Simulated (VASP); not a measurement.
Set up this calculation in VASP 6.6.1, as the native input.

- Task: single point
- Functional: PBE
- Potentials or basis: VASP PAW PBE potentials, release 64 (Mn_pv, F)
- Cutoff: 600 eV
- k mesh: 6 × 6 × 4
- Occupations: gaussian, width 0.1 eV
- Spin: collinear spin, ferromagnetic start
- Starting moments: [-4.0, -4.0, 0.0] μB
- Dipole correction: no
- Further INCAR settings: ALGO = Normal; EDIFF = 1e-06; NBANDS = 28

The structure of Mn2F lies in POSCAR:

```
Mn2F
1.0
    2.5713489100      0.0000000000      0.0000000000
    0.0000000000      2.5713489100      0.0000000000
    0.0000000000      0.0000000000      5.3053382600
Mn F
2 1
Direct
    0.5000000000      0.5000000000      0.2949999900
    0.5000000000      0.5000000000      0.7050000100
    0.0000000000      0.0000000000      0.0000000000
```

The cell was generated, and may not be a known phase.

These files were run (other wordings do the same):

INCAR

```
ALGO     = Normal         # electronic algorithm
EDIFF    = 1E-6           # SCF threshold, eV
ENCUT    = 600            # plane-wave cutoff, eV
GGA      = PE             # functional
GGA_COMPAT= False        
ISIF     = 2              # what is computed and relaxed
ISMEAR   = 0              # smearing method
ISPIN    = 2              # spin polarisation
LASPH    = True           # aspherical terms in the spheres
LCHARG   = False          # write CHGCAR
LMAXMIX  = 4              # l up to which the mixer works
LORBIT   = 11             # projections on sites
LREAL    = False          # projectors in reciprocal space
LWAVE    = False          # write WAVECAR
MAGMOM   = -4 -4 0        # initial moments
NBANDS   = 28             # bands
NELM     = 200            # most SCF steps
PREC     = Accurate       # precision mode
SIGMA    = 0.1            # smearing width, eV
```

KPOINTS

```
k-points
0
Gamma
  6 6 4
```

Potentials or basis: VASP PAW PBE potentials, release 64 (Mn_pv, F).

Command:

```bash
$ cat potpaw_PBE.64/Mn_pv/POTCAR potpaw_PBE.64/F/POTCAR > POTCAR
$ mpirun -np 1 vasp_std > vasp.out
```

It gave:

```yaml
Pressure: 5.0 GPa
Largest_force: 0.041 eV/Å
Net_moment: -4.89 μB per cell
Site_moments: Mn -2.32; F -0.08 μB
Valence_electrons_inside_the_program's_atomic_spheres: Mn 11.70; F 6.06
```

Caveat: the k points lie up to 0.41 Å⁻¹ apart; the run started ferromagnetic, and an antiferromagnetic order may lie lower in energy.

Run time: 110 s on 1 thread of Intel Xeon 8481C (shared host), peak memory 0.21 GiB.
